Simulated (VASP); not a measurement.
# TiC (Fm-3m) in VASP: relaxation of cell and atoms with PBE

Aim: the relaxation of cell and atoms of TiC with PBE.

Everything below comes from runs of VASP 6.6.1. Logs are shortened: lines on timing, memory, paths and dates and some standing lists are left out, and cuts for length are marked.

## (1) The cell of the first run

The structure is cubic, space group Fm-3m (No. 225). Conventional cell: a = 4.319 Å, b = 4.319 Å, c = 4.319 Å, α = 90.00°, β = 90.00°, γ = 90.00°. Within 2.9 Å of Ti (site symmetry m-3m) lie 6 C at 2.16 Å. C (site symmetry m-3m) has 6 Ti at 2.16 Å within 2.9 Å.

## (2) Relaxation of cell and atoms, PBE, target pressure 10 GPa, at which the enthalpy is minimised

The input, INCAR:

```
SYSTEM = TiC
  PREC = Accurate
  ENCUT = 600
  EDIFF = 1E-7
  ISMEAR = -1
  SIGMA = 0.1
  LREAL = .FALSE.
  LASPH = .TRUE.
  NELM = 120
  ALGO = Normal
  ISIF = 3
  LWAVE = .FALSE.
  LCHARG = .FALSE.
  GGA = PE
  IBRION = 2
  NSW = 100
  EDIFFG = -0.02
  PSTRESS = 100.0
  GGA_COMPAT = .FALSE.
  NELMIN = 4
```

The input, KPOINTS:

```
Automatic mesh
0
G
  11 11 11
  0 0 0
```

The input, POSCAR:

```
TiC
1.0
    0.0000000000      2.1593000000      2.1593000000
    2.1593000000      0.0000000000      2.1593000000
    2.1593000000      2.1593000000      0.0000000000
Ti C
1 1
Direct
    0.0000000000      0.0000000000      0.0000000000
    0.5000000000      0.5000000000      0.5000000000
```

Potentials or basis: VASP PAW PBE potentials, release 64 (Ti_sv, C).

Started as:

```console
> cat potpaw_PBE.64/Ti_sv/POTCAR potpaw_PBE.64/C/POTCAR > POTCAR
> mpirun -np 1 vasp_std > vasp.out
```

OUTCAR:

```text
SYSTEM = TiC
   PREC = Accurate
   ENCUT = 600
   EDIFF = 1E-7
   ISMEAR = -1
   LREAL = .FALSE.
   LASPH = .TRUE.
   NELM = 120
   ISIF = 3
   GGA = PE
   IBRION = 2
   NSW = 100
   EDIFFG = -0.02
   PSTRESS = 100.0
   NELMIN = 4

 ion  position               nearest neighbor table
   1  0.000  0.000  0.000-   2 2.16   2 2.16   2 2.16   2 2.16   2 2.16   2 2.16
   2  0.500  0.500  0.500-   1 2.16   1 2.16   1 2.16   1 2.16   1 2.16   1 2.16

  LATTYP: Found a face centered cubic cell.
 ALAT       =     4.3186000000

  Lattice vectors:

 A1 = (   0.0000000000,   2.1593000000,   2.1593000000)
 A2 = (   2.1593000000,   0.0000000000,   2.1593000000)
 A3 = (   2.1593000000,   2.1593000000,   0.0000000000)

Analysis of symmetry for initial positions (statically):
=====================================================================
 Subroutine PRICEL returns:
 Original cell was already a primitive cell.

 Routine SETGRP: Setting up the symmetry group for a
 face centered cubic supercell.

 Subroutine GETGRP returns: Found 48 space group operations
 (whereof 48 operations were pure point group operations)
 out of a pool of 48 trial point group operations.

The static configuration has the point symmetry O_h .

Analysis of symmetry for dynamics (positions and initial velocities):
=====================================================================
 Subroutine PRICEL returns:
 Original cell was already a primitive cell.

 Routine SETGRP: Setting up the symmetry group for a
 face centered cubic supercell.

 Subroutine GETGRP returns: Found 48 space group operations
 (whereof 48 operations were pure point group operations)
 out of a pool of 48 trial point group operations.

The dynamic configuration has the point symmetry O_h .

 Subroutine INISYM returns: Found 48 space group operations
 (whereof 48 operations are pure point group operations),
 and found     1 'primitive' translations

----------------------------------------------------------------------------------------

                                     Primitive cell

  volume of cell :      20.1358

  direct lattice vectors                    reciprocal lattice vectors
     0.000000000  2.159300000  2.159300000    -0.231556523  0.231556523  0.231556523
     2.159300000  0.000000000  2.159300000     0.231556523 -0.231556523  0.231556523
     2.159300000  2.159300000  0.000000000     0.231556523  0.231556523 -0.231556523

  length of vectors
[... 91 lines left out ...]
   TEBEG  =    0.0;   TEEND  =   0.0 temperature during run
   PSTRESS=  100.0 pullay stress
   NELECT =      16.0000    total number of electrons
   NUPDOWN=      -1.0000    fix difference up-down
   EMIN   =  10.00;   EMAX   =-10.00  energy-range for DOS
   EFERMI =   0.00;   METHOD = LEGACY
   ISMEAR =    -1;   SIGMA  =   0.10  broadening in eV -4-tet -1-fermi 0-gaus
   EFERMI_NEDOS =   21; number of points for ismear=-14 and -15
   IALGO  =     38    algorithm
   IMIX   =      4    mixing-type and parameters
     AMIX     =   0.40;   BMIX     =  1.00
     AMIX_MAG =   1.60;   BMIX_MAG =  1.00
  volume/ion in A,a.u.               =      10.07        67.94
  Fermi-wavevector in a.u.,A,eV,Ry     =   1.516323  2.865436 31.283015  2.299237
  Thomas-Fermi vector in A             =   2.625728
   LORBIT       =      0    0 simple, 1 ext, 2 COOP (PROOUT), +10 PAW based schemes
   GGA     = PE    functional components
   LHFCALC =     F    Hartree Fock is set to
   AEXX    =    0.0000 exact exchange contribution
   IVDW    =     0    specifies the selected vdW correction
   LEPSILON=     F    determine dielectric tensor
   LRPA    =     F    only Hartree local field effects (RPA)
 conjugate gradient relaxation of ions
 non-spin polarized calculation
  energy-cutoff  :      600.00
  volume of cell :       20.14
 maximum number of plane-waves:       684
   NGX = 13   NGY = 13   NGZ = 13

--------------------------------------- Ionic step        1  -------------------------------------------

 number of electron      16.0000002 magnetization

 Free energy of the ion-electron system (eV)
  ---------------------------------------------------
  ext. energy  EPLUGINS =         0.00000000
  ---------------------------------------------------
  free energy    TOTEN  =       -18.71264394 eV

  energy without entropy =      -18.70254622  energy(sigma->0) =      -18.70759508

------------------------ aborting loop because EDIFF is reached ----------------------------------------

  FORCE on cell =-STRESS in cart. coord.  units (eV):
  Direction    XX          YY          ZZ          XY          YZ          ZX
  --------------------------------------------------------------------------------------
  -------------------------------------------------------------------------------------
  Total        0.3379950      0.3379950      0.3379950      0.0000000      0.0000000      0.0000000
  in kB       26.8937864     26.8937864     26.8937864      0.0000000      0.0000000      0.0000000
  external PRESSURE =     -73.1062136 kB  Pullay stress =     100.0000000 kB
[... 25 lines left out ...]
--------------------------------------- Ionic step        2  -------------------------------------------

 number of electron      16.0000000 magnetization

 E-fermi :  10.3593     XC(G=0): -13.0971

 val. band max:       10.3231794822   @ k =   0.4545   0.4545   0.0000
 cond. band min:      10.4778084351   @ k =   0.0909   0.0000   0.0000
 fundamental gap:      0.1546289528
 Fermi energy:        10.3593457081

 k-point     1 :       0.0000    0.0000    0.0000
  band No.  band energies     occupation
      1     -46.0368      2.00000
      2     -22.0144      2.00000
      3     -22.0144      2.00000
      4     -22.0144      2.00000
      5      -2.4180      2.00000
      6      11.0495      0.00201
      7      11.0495      0.00201
      8      11.0495      0.00201
      9      12.1078      0.00000
     10      12.1078      0.00000
     11      12.1078      0.00000
     12      12.2104      0.00000
[... 382 lines left out ...]
--------------------------------------- Ionic step        3  -------------------------------------------

 number of electron      16.0000004 magnetization

 Free energy of the ion-electron system (eV)
  ---------------------------------------------------
  ext. energy  EPLUGINS =         0.00000000
  ---------------------------------------------------
  free energy    TOTEN  =       -18.69224801 eV

  energy without entropy =      -18.68232333  energy(sigma->0) =      -18.68728567

 E-fermi :   9.8545     XC(G=0): -12.8821

 val. band max:        9.7871874538   @ k =   0.4545   0.4545   0.0000
 cond. band min:       9.9844582020   @ k =   0.0909   0.0000   0.0000
 fundamental gap:      0.1972707482
 Fermi energy:         9.8544577451

 k-point     1 :       0.0000    0.0000    0.0000
  band No.  band energies     occupation
      1     -46.6535      2.00000
      2     -22.6582      2.00000
      3     -22.6582      2.00000
      4     -22.6582      2.00000
      5      -2.7292      2.00000
      6      10.5388      0.00213
      7      10.5388      0.00213
      8      10.5388      0.00213
      9      11.5549      0.00000
     10      11.5549      0.00000
     11      11.5549      0.00000
     12      11.6220      0.00000
[... 378 lines left out ...]
  energy  without entropy=      -18.6823233325  energy(sigma->0) =      -18.68728567

  enthalpy is  TOTEN    =       -17.4682791590 eV   P V=        1.2239688554

 reached required accuracy - stopping structural energy minimisation
```

OSZICAR:

```text
N       E                     dE             d eps       ncg     rms          rms(c)
DAV:   1     0.128769718337E+03    0.12877E+03   -0.92394E+03  1344   0.179E+03
DAV:   2    -0.131674761506E+02   -0.14194E+03   -0.13540E+03  1400   0.411E+02
[... 36 lines left out ...]
DAV:   7    -0.186922203642E+02   -0.15672E-03   -0.98136E-04  1672   0.290E-01    0.984E-02
DAV:   8    -0.186922384797E+02   -0.18116E-04   -0.27935E-04  1384   0.203E-01    0.128E-02
DAV:   9    -0.186922484341E+02   -0.99544E-05   -0.12383E-05  1628   0.340E-02    0.963E-03
DAV:  10    -0.186922476507E+02    0.78343E-06   -0.57594E-06  1612   0.171E-02    0.455E-03
DAV:  11    -0.186922480417E+02   -0.39104E-06   -0.15667E-06  1428   0.128E-02    0.434E-04
DAV:  12    -0.186922480145E+02    0.27288E-07   -0.11500E-07  1064   0.263E-03
   3 F= -.17468279E+02 E0= -.17463317E+02  d E =-.124126E-01
```

CONTCAR:

```text
TiC
   1.00000000000000
     0.0000000000000000    2.1403443534228606    2.1403443534228606
     2.1403443534228606   -0.0000000000000000    2.1403443534228606
     2.1403443534228606    2.1403443534228606    0.0000000000000000
  Ti              C
     1     1
Direct
     0.0000000000000000    0.0000000000000000    0.0000000000000000
     0.5000000000000000    0.5000000000000000    0.5000000000000000

  0.00000000E+00  0.00000000E+00  0.00000000E+00
  0.00000000E+00  0.00000000E+00  0.00000000E+00
```

Run time: 43 s. Hardware: 1 thread of Intel Xeon 8481C, shared host; peak memory 0.16 GiB.

Results:

```
Free energy                                                : -18.6922 eV
Relaxed volume                                             : 9.81 Å³/atom
Relaxed cell                                               : a = 3.027 Å, b = 3.027 Å, c = 3.027 Å, α = 60.00°, β = 60.00°, γ = 60.00°
Space group after relaxing (to 0.1 Å)                      : Fm-3m (No. 225)
Energy change on relaxing (the run minimises the enthalpy) : +10.2 meV/atom
Ionic steps                                                : 3
Pressure after relaxing                                    : 9.9 GPa
Band gap on the k mesh                                     : zero (bands 8 and 9 overlap by 1.12 eV)
```

Step by step:
```csv
step,energy change (eV),largest force (eV/Å),pressure (GPa),volume (Å³)
1,0.0000,0.0000,2.69,20.14
2,0.0989,0.0000,22.56,18.83
3,0.0204,0.0000,9.92,19.61
```

Final structure:
```yaml
crystal:
  lattice:
    - [0.00000, 2.14034, 2.14034]
    - [2.14034, 0.00000, 2.14034]
    - [2.14034, 2.14034, 0.00000]
  atoms:
    - { symbol: Ti, position: [0.00000, 0.00000, 0.00000] }
    - { symbol: C, position: [0.50000, 0.50000, 0.50000] }
```

Levels at points of the mesh, in eV from the Fermi level:
```csv
k point,band 4,band 5,band 6,band 7,band 8,band 9,band 10,band 11,band 12
"(0.00, 0.00, 0.00)",-32.51,-12.58,0.68,0.68,0.68,1.70,1.70,1.70,1.77
```

Caveat: the cell is relaxed towards a set pressure, so the run minimises the enthalpy, not the energy.

The gap in the log of VASP goes by the Fermi energy; the results here count the filled bands.